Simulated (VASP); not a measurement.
# Sn (I4_1/amd) in VASP: notebook

Runs on Sn. Level: LDA. Tasks: single point.

All numbers are computed with VASP 6.6.1; they aren't measurements. Logs are shortened: lines on timing, memory, paths and dates and some standing lists are left out, and cuts for length are marked.

## (1) The cell of the first run

The structure is tetragonal, space group I4_1/amd (No. 141). The conventional cell has a = 5.543 Å, b = 5.543 Å, c = 2.985 Å, α = 90.00°, β = 90.00°, γ = 90.00°. Sn (site symmetry -4m2) has 10 Sn at 2.87 to 3.56 Å within 3.8 Å.

## (2) Single point, LDA

INCAR reads:

```
SYSTEM = Sn
  PREC = Accurate
  ENCUT = 520
  EDIFF = 1E-7
  ISMEAR = 0
  SIGMA = 0.1
  LREAL = .False.
  LASPH = .True.
  NELM = 60
  ALGO = Fast
  ISIF = 2
  LWAVE = .False.
  LCHARG = .False.
  GGA = CA
  NBANDS = 21
```

KPOINTS reads:

```
regular mesh
0
Gamma
  16 16 16
  0 0 0
```

POSCAR reads:

```
Sn
1.0
   -2.7715162323      2.7715162323      1.4925658921
    2.7715162323     -2.7715162323      1.4925658921
    2.7715162323      2.7715162323     -1.4925658921
Sn
2
Direct
    0.0000000000      0.0000000000      0.0000000000
    0.7500000000      0.2500000000      0.5000000000
```

Potentials or basis: VASP PAW LDA potentials, release 64 (Sn_d).

Started as:

```bash
cat potpaw_LDA.64/Sn_d/POTCAR > POTCAR
mpirun -np 1 vasp_std > vasp.out
```

OUTCAR:

```text
SYSTEM = Sn
   PREC = Accurate
   ENCUT = 520
   EDIFF = 1E-7
   ISMEAR = 0
   LREAL = .False.
   LASPH = .True.
   NELM = 60
   ISIF = 2
   GGA = CA

 ion  position               nearest neighbor table
   1  0.000  0.000  0.000-   2 2.87   2 2.87   2 2.87   2 2.87   2 3.56   2 3.56   2 3.56   2 3.56

   2  0.750  0.250  0.500-   1 2.87   1 2.87   1 2.87   1 2.87   1 3.56   1 3.56   1 3.56   1 3.56

  LATTYP: Found a body centered tetragonal cell.
 ALAT       =     5.5430324646
 C/A-ratio  =     0.5385376693

  Lattice vectors:

 A1 = (  -2.7715162323,   2.7715162323,   1.4925658921)
 A2 = (   2.7715162323,  -2.7715162323,   1.4925658921)
 A3 = (   2.7715162323,   2.7715162323,  -1.4925658921)

Analysis of symmetry for initial positions (statically):
=====================================================================
 Subroutine PRICEL returns:
 Original cell was already a primitive cell.

 Routine SETGRP: Setting up the symmetry group for a
 body centered tetragonal supercell.

 Subroutine GETGRP returns: Found 16 space group operations
 (whereof  8 operations were pure point group operations)
 out of a pool of 16 trial point group operations.

The static configuration has the point symmetry D_2d.
 The point group associated with its full space group is D_4h.

Analysis of symmetry for dynamics (positions and initial velocities):
=====================================================================
 Subroutine PRICEL returns:
 Original cell was already a primitive cell.

 Routine SETGRP: Setting up the symmetry group for a
 body centered tetragonal supercell.

 Subroutine GETGRP returns: Found 16 space group operations
 (whereof  8 operations were pure point group operations)
 out of a pool of 16 trial point group operations.

The dynamic configuration has the point symmetry D_2d.
 The point group associated with its full space group is D_4h.

 Subroutine INISYM returns: Found 16 space group operations
 (whereof  8 operations are pure point group operations),
 and found     1 'primitive' translations

----------------------------------------------------------------------------------------

                                     Primitive cell

  volume of cell :      45.8594

  direct lattice vectors                    reciprocal lattice vectors
    -2.771516232  2.771516232  1.492565892     0.000000000  0.180406665  0.334993586
     2.771516232 -2.771516232  1.492565892     0.180406665  0.000000000  0.334993586
     2.771516232  2.771516232 -1.492565892     0.180406665  0.180406665  0.000000000

  length of vectors
     4.194086002  4.194086002  4.194086002     0.380482939  0.380482939  0.255133552

  position of ions in fractional coordinates (direct lattice)
     0.000000000  0.000000000  0.000000000
     0.750000000  0.250000000  0.500000000

  ion indices of the primitive-cell ions
   primitive index   ion index
                 1           1
                 2           2

----------------------------------------------------------------------------------------

 KPOINTS: regular mesh

Automatic generation of k-mesh.
 Grid dimensions read from file:
 generate k-points for:   16   16   16

 Generating k-lattice:

  Cartesian coordinates                     Fractional coordinates (reciprocal lattice)
     0.000000000  0.011275417  0.020937099     0.062500000  0.000000000  0.000000000
     0.011275417  0.000000000  0.020937099     0.000000000  0.062500000  0.000000000
     0.011275417  0.011275417  0.000000000     0.000000000  0.000000000  0.062500000

  Length of vectors
     0.023780184  0.023780184  0.015945847

  Shift w.r.t. Gamma in fractional coordinates (k-lattice)
     0.000000000  0.000000000  0.000000000

 Subroutine IBZKPT returns following result:
 ===========================================

 Found    349 irreducible k-points:

 Following reciprocal coordinates:
            Coordinates               Weight
  0.000000  0.000000  0.000000      1.000000
  0.062500  0.000000 -0.000000      8.000000
  0.125000  0.000000 -0.000000      8.000000
  0.187500  0.000000 -0.000000      8.000000
  0.250000  0.000000 -0.000000      8.000000
  0.312500  0.000000  0.000000      8.000000
[... 16 lines left out ...]
 -0.125000  0.062500  0.000000     16.000000
 -0.062500  0.062500  0.000000      4.000000
 [... further k-points ...]
   k-points           NKPTS =    349   k-points in BZ     NKDIM =    349   number of bands    NBANDS=     21
   number of dos      NEDOS =    301   number of ions     NIONS =      2
   total plane-waves  NPLWV =  32768
   dimension x,y,z NGX =    32 NGY =   32 NGZ =   32
   dimension x,y,z NGXF=    64 NGYF=   64 NGZF=   64
   ions per type =               2
   NGX,Y,Z   is equivalent  to a cutoff of  12.68, 12.68, 12.68 a.u.
   NGXF,Y,Z  is equivalent  to a cutoff of  25.37, 25.37, 25.37 a.u.
 SYSTEM =  Sn
   PREC   = accura    normal or accurate (medium, high low for compatibility)
   ISTART =      0    job   : 0-new  1-cont  2-samecut
   ICHARG =      2    charge: 1-file 2-atom 10-const
   ISPIN  =      1    spin polarized calculation?
   LNONCOLLINEAR =      F non collinear calculations
   LSORBIT =      F    spin-orbit coupling
   LASPH  =      T    aspherical Exc in radial PAW
   ENCUT  =  520.0 eV  38.22 Ry    6.18 a.u.   7.80  7.80  7.80*2*pi/ulx,y,z
   NELM   =     60;   NELMIN=  2; NELMDL= -5     # of ELM steps
   EDIFF  = 0.1E-06   stopping-criterion for ELM
   LREAL  =      F    real-space projection
   EDIFFG = 0.1E-05   stopping-criterion for IOM
   NSW    =      0    number of steps for IOM
   IBRION =     -1    ionic relax: 0-MD 1-quasi-New 2-CG
   NFREE  =      0    steps in history (QN), initial steepest desc. (CG)
   ISIF   =      2    stress and relaxation
   ISYM   =      2    0-nonsym 1-usesym 2-fastsym
   POTIM  = 0.5000    time-step for ionic-motion
   TEBEG  =    0.0;   TEEND  =   0.0 temperature during run
   PSTRESS=    0.0 pullay stress
   NELECT =      28.0000    total number of electrons
   NUPDOWN=      -1.0000    fix difference up-down
   EMIN   =  10.00;   EMAX   =-10.00  energy-range for DOS
   EFERMI =   0.00;   METHOD = LEGACY
   ISMEAR =     0;   SIGMA  =   0.10  broadening in eV -4-tet -1-fermi 0-gaus
   EFERMI_NEDOS =   21; number of points for ismear=-14 and -15
   IALGO  =     68    algorithm
   IMIX   =      4    mixing-type and parameters
     AMIX     =   0.40;   BMIX     =  1.00
     AMIX_MAG =   1.60;   BMIX_MAG =  1.00
  volume/ion in A,a.u.               =      22.93       154.74
  Fermi-wavevector in a.u.,A,eV,Ry     =   1.388837  2.624522 26.243859  1.928869
  Thomas-Fermi vector in A             =   2.512925
   LORBIT       =      0    0 simple, 1 ext, 2 COOP (PROOUT), +10 PAW based schemes
   GGA     = CA    functional components
   LHFCALC =     F    Hartree Fock is set to
   AEXX    =    0.0000 exact exchange contribution
   IVDW    =     0    specifies the selected vdW correction
   LEPSILON=     F    determine dielectric tensor
   LRPA    =     F    only Hartree local field effects (RPA)
 non-spin polarized calculation
 RMM-DIIS sequential band-by-band and
 Gauss-broadening in eV      SIGMA  =   0.10
  energy-cutoff  :      520.00
  volume of cell :       45.86
 maximum number of plane-waves:      1261
   NGX = 15   NGY = 15   NGZ = 15

 number of electron      27.9999989 magnetization

 Free energy of the ion-electron system (eV)
  ---------------------------------------------------
  ext. energy  EPLUGINS =         0.00000000
  ---------------------------------------------------
  free energy    TOTEN  =        -8.78601277 eV

  energy without entropy =       -8.78231600  energy(sigma->0) =       -8.78416438

 E-fermi :   9.9940     XC(G=0): -11.3645

 val. band max:        9.9874914778   @ k =   0.5000   0.1250   0.0000
 cond. band min:      10.0033922131   @ k =   0.4375   0.4375   0.0000
 fundamental gap:      0.0159007352
 Fermi energy:         9.9939567511

 k-point     1 :       0.0000    0.0000    0.0000
  band No.  band energies     occupation
      1     -11.9097      2.00000
      2     -11.7827      2.00000
      3     -11.7243      2.00000
      4     -11.7085      2.00000
      5     -11.4255      2.00000
      6     -11.4255      2.00000
[... 13 lines left out ...]
     20      20.6747      0.00000
     21      21.4505      0.00000

 k-point     2 :       0.0625    0.0000   -0.0000
  band No.  band energies     occupation
      1     -11.9058      2.00000
      2     -11.7689      2.00000
      3     -11.7191      2.00000
      4     -11.6913      2.00000
      5     -11.4382      2.00000
      6     -11.4372      2.00000
[... 13 lines left out ...]
     20      20.4406      0.00000
     21      20.4680      0.00000

 k-point     3 :       0.1250    0.0000   -0.0000
  band No.  band energies     occupation
      1     -11.8937      2.00000
      2     -11.7304      2.00000
      3     -11.7043      2.00000
      4     -11.6455      2.00000
      5     -11.4658      2.00000
      6     -11.4566      2.00000
[... 13 lines left out ...]
     20      19.2163      0.00000
     21      19.2974      0.00000

 k-point     4 :       0.1875    0.0000   -0.0000
  band No.  band energies     occupation
      1     -11.8741      2.00000
      2     -11.6823      2.00000
      3     -11.6783      2.00000
      4     -11.5901      2.00000
      5     -11.5006      2.00000
      6     -11.4651      2.00000
[... 13 lines left out ...]
     20      18.3752      0.00000
     21      18.8664      0.00000

 k-point     5 :       0.2500    0.0000   -0.0000
  band No.  band energies     occupation
      1     -11.8506      2.00000
      2     -11.6578      2.00000
      3     -11.6344      2.00000
      4     -11.5642      2.00000
      5     -11.5356      2.00000
      6     -11.4564      2.00000
[... 13 lines left out ...]
     20      17.6660      0.00000
     21      19.2964      0.00000

 k-point     6 :       0.3125    0.0000    0.0000
  band No.  band energies     occupation
      1     -11.8279      2.00000
      2     -11.6415      2.00000
      3     -11.6156      2.00000
      4     -11.5833      2.00000
      5     -11.5582      2.00000
      6     -11.4801      2.00000
[... 13 lines left out ...]
     20      17.1696      0.00000
     21      20.0741      0.00000

 k-point     7 :       0.3750    0.0000   -0.0000
  band No.  band energies     occupation
      1     -11.8093      2.00000
      2     -11.6466      2.00000
      3     -11.6298      2.00000
      4     -11.5983      2.00000
      5     -11.5544      2.00000
      6     -11.5007      2.00000
[... 13 lines left out ...]
     20      17.5360      0.00000
     21      21.0191      0.00000
[... 291 lines left out ...]
      1     -11.8336      2.00000
      2     -11.6451      2.00000
      3     -11.6409      2.00000
      4     -11.5889      2.00000
      5     -11.5265      2.00000
      6     -11.4655      2.00000
[... 13 lines left out ...]
     20      18.1575      0.00000
     21      19.1280      0.00000

 k-point    21 :      -0.2500    0.0625    0.0000
  band No.  band energies     occupation
      1     -11.8576      2.00000
      2     -11.6845      2.00000
      3     -11.6674      2.00000
      4     -11.6086      2.00000
      5     -11.4959      2.00000
      6     -11.4516      2.00000
[... 13 lines left out ...]
     20      18.7099      0.00000
     21      18.9302      0.00000

 k-point    22 :      -0.1875    0.0625    0.0000
  band No.  band energies     occupation
      1     -11.8796      2.00000
      2     -11.7339      2.00000
      3     -11.6915      2.00000
      4     -11.6564      2.00000
      5     -11.4642      2.00000
      6     -11.4463      2.00000
[... 13 lines left out ...]
     20      19.2759      0.00000
     21      19.7649      0.00000

 k-point    23 :      -0.1250    0.0625    0.0000
  band No.  band energies     occupation
      1     -11.8956      2.00000
      2     -11.7707      2.00000
      3     -11.7099      2.00000
      4     -11.6973      2.00000
      5     -11.4398      2.00000
      6     -11.4317      2.00000
[... 13 lines left out ...]
     20      20.5291      0.00000
     21      20.7759      0.00000

 k-point    24 :      -0.0625    0.0625    0.0000
  band No.  band energies     occupation
      1     -11.9045      2.00000
      2     -11.7836      2.00000
      3     -11.7196      2.00000
      4     -11.7113      2.00000
      5     -11.4280      2.00000
      6     -11.4230      2.00000
[... 13 lines left out ...]
     20      20.9699      0.00000
     21      21.4646      0.00000

 [... further k-points ...]
[... 5 lines left out ...]
  --------------------------------------------------------------------------------------
  -------------------------------------------------------------------------------------
  Total        3.1512807      3.1512807      3.1423875      0.0000000     -0.0000000      0.0000000
  in kB      110.0954367    110.0954367    109.7847360      0.0000000     -0.0000000      0.0000000
  external PRESSURE =     109.9918698 kB  Pullay stress =       0.0000000 kB

 VOLUME and BASIS-vectors are now :
 -----------------------------------------------------------------------------
  energy-cutoff  :      520.00
  volume of cell :       45.86
      direct lattice vectors                 reciprocal lattice vectors
    -2.771516232  2.771516232  1.492565892     0.000000000  0.180406665  0.334993586
     2.771516232 -2.771516232  1.492565892     0.180406665  0.000000000  0.334993586
     2.771516232  2.771516232 -1.492565892     0.180406665  0.180406665  0.000000000

 POSITION                                       TOTAL-FORCE (eV/Angst)
 -----------------------------------------------------------------------------------
      0.00000      0.00000      0.00000         0.000000     -0.000000     -0.000000
     -0.00000      2.77152      0.74628        -0.000000      0.000000      0.000000
 -----------------------------------------------------------------------------------
    total drift:                                0.000000     -0.000000      0.000000

  FREE ENERGIE OF THE ION-ELECTRON SYSTEM (eV)
  ---------------------------------------------------
  free  energy   TOTEN  =        -8.7860127678 eV

  energy  without entropy=       -8.7823159954  energy(sigma->0) =       -8.78416438
```

Wall time 5.6 min (1 thread of Intel Xeon Platinum 8259CL at 2.50GHz (Skylake/Cascade Lake), shared host); peak memory 0.36 GiB.

What came out:

```yaml
Free_energy: -8.7860 eV
Pressure: 11.0 GPa
Band_gap_on_the_k_mesh: zero (bands 14 and 15 overlap by 5.19 eV)
```

Levels at points of the mesh, in eV from the Fermi level:
```
           k point  band 10  band 11  band 12  band 13  band 14  band 15  band 16  band 17  band 18  band 19
(0.00, 0.00, 0.00)   -21.11   -12.55    -3.35    -2.54    -2.54     2.75     6.89     6.89     8.18     8.27
(0.50, 0.00, 0.00)   -21.20    -7.29    -6.08    -2.20    -2.18    -1.43     2.14     3.20     5.50     7.67
(0.50, 0.50, 0.00)   -21.31    -9.96    -9.96     0.49     0.49     1.78     1.78     6.87     6.87    10.76
(0.50, 0.50, 0.50)   -21.40    -8.15    -8.15    -5.85    -5.85     5.84     5.84    10.79    10.79    13.20
```

Caveat: the cell stands under pressure; spin-orbit coupling is left out, which moves the levels of the heavy elements.

## (3) Single point, LDA

INCAR reads:

```
SYSTEM = Sn
PREC     = Accurate       ! precision mode
ENCUT    = 520            ! plane-wave cutoff, eV
EDIFF    = 1E-6           ! SCF threshold, eV
ISMEAR   = 0              ! smearing method
SIGMA    = 0.1            ! smearing width, eV
LREAL    = .False.        ! projectors in reciprocal space
LASPH    = .True.         ! aspherical terms in the spheres
NELM     = 100            ! most SCF steps
ALGO     = Fast           ! electronic algorithm
ISIF     = 2              ! what is computed and relaxed
LWAVE    = .False.        ! write WAVECAR
LCHARG   = .True.         ! write CHGCAR
LELF     = .True.         ! ELF
LVHAR    = .True.       
NBANDS   = 21             ! bands
```

KPOINTS is that of step 2.

POSCAR is that of step 2.

Potentials or basis: VASP PAW LDA potentials, release 64 (Sn_d).

Started as:

```bash
cat potpaw_LDA.64/Sn_d/POTCAR > POTCAR
mpirun -np 1 vasp_std > vasp.out
```

It took 4.4 min on 1 thread of Intel Xeon Platinum 8259CL at 2.50GHz (Skylake/Cascade Lake), shared host; peak memory 0.36 GiB.

The run converged. Its results:

```yaml
Free_energy: -8.7860 eV
Pressure: 11.0 GPa
Band_gap_on_the_k_mesh: zero (bands 14 and 15 overlap by 5.19 eV)
```

Levels at points of the mesh, in eV from the Fermi level:
| k point | band 12 | band 13 | band 14 | band 15 | band 16 | band 17 |
| --- | --- | --- | --- | --- | --- | --- |
| (0.00, 0.00, 0.00) | -3.35 | -2.54 | -2.54 | 2.75 | 6.89 | 6.89 |
| (0.50, 0.00, 0.00) | -6.08 | -2.20 | -2.18 | -1.43 | 2.14 | 3.20 |
| (0.50, 0.50, 0.00) | -9.96 | 0.49 | 0.49 | 1.78 | 1.78 | 6.87 |
| (0.50, 0.50, 0.50) | -8.15 | -5.85 | -5.85 | 5.84 | 5.84 | 10.79 |

Caveat: the cell stands under pressure; spin-orbit coupling is left out, which moves the levels of the heavy elements.

## (4) Single point, LDA

INCAR reads:

```
SYSTEM = Sn
ALGO = Fast
EDIFF = 1E-6
ENCUT = 520
GGA = CA
ISIF = 2
ISMEAR = -1
LASPH = .True.
LCHARG = .True.
LELF = .True.
LREAL = .False.
LVHAR = .True.
LWAVE = .False.
NBANDS = 21
NELM = 80
PREC = Accurate
SIGMA = 0.15
```

KPOINTS reads:

```
k-points
0
Gamma
  16 16 16
  0 0 0
```

POSCAR reads:

```
Sn
1.0
   -2.7725339392      2.7725339392      1.4926919151
    2.7725339392     -2.7725339392      1.4926919151
    2.7725339392      2.7725339392     -1.4926919151
Sn
2
Direct
    0.0000000000      0.0000000000      0.0000000000
    0.7500000000      0.2500000000      0.5000000000
```

Started as:

```bash
cat potpaw_LDA.64/Sn_d/POTCAR > POTCAR
mpirun -np 1 vasp_std > vasp.out
```

It took 4.6 min on 1 thread of Intel Xeon Platinum 8259CL at 2.50GHz (Skylake/Cascade Lake), shared host; peak memory 0.36 GiB.

It converged, with:

| Quantity | Value |
| --- | --- |
| Free energy | -8.8143 eV |
| Pressure | 11.0 GPa |
| Band gap on the k mesh | zero (bands 14 and 15 overlap by 5.19 eV) |

Levels at points of the mesh, in eV from the Fermi level:
| k point | band 11 | band 12 | band 13 | band 14 | band 15 | band 16 | band 17 | band 18 |
| --- | --- | --- | --- | --- | --- | --- | --- | --- |
| (0.00, 0.00, 0.00) | -12.54 | -3.35 | -2.53 | -2.53 | 2.75 | 6.88 | 6.88 | 8.18 |
| (0.50, 0.00, 0.00) | -7.28 | -6.07 | -2.20 | -2.18 | -1.43 | 2.15 | 3.20 | 5.49 |
| (0.50, 0.50, 0.00) | -9.96 | -9.96 | 0.49 | 0.49 | 1.78 | 1.78 | 6.87 | 6.87 |
| (0.50, 0.50, 0.50) | -8.15 | -8.15 | -5.85 | -5.85 | 5.84 | 5.84 | 10.78 | 10.78 |

Caveat: the cell stands under pressure; spin-orbit coupling is left out, which moves the levels of the heavy elements.

## (5) Summary

| cell | smearing | further INCAR settings | gap on the mesh (eV) | pressure (GPa) |
| --- | --- | --- | --- | --- |
| a = 4.194 Å, angles 97.3, 97.3, 138.3°, 2 atoms | gaussian 0.1 eV | ALGO = Fast; EDIFF = 1e-07; NBANDS = 21 | none | 11.0 |
| a = 4.194 Å, angles 97.3, 97.3, 138.3°, 2 atoms | gaussian 0.1 eV | ALGO = Fast; EDIFF = 1e-06; NBANDS = 21 | none | 11.0 |
| a = 4.195 Å, angles 97.3, 97.3, 138.3°, 2 atoms | fermi-dirac 0.15 eV | ALGO = Fast; EDIFF = 1e-06; NBANDS = 21 | none | 11.0 |

Alike in all rows: task single point; level LDA; potentials or basis VASP PAW LDA potentials, release 64 (Sn_d); no spin polarisation; k mesh 16 × 16 × 16; cutoff (eV) 520.

Caveats: the cell stands under pressure; spin-orbit coupling is left out, which moves the levels of the heavy elements.

Absolute energies hang on the potentials; compare differences alone.
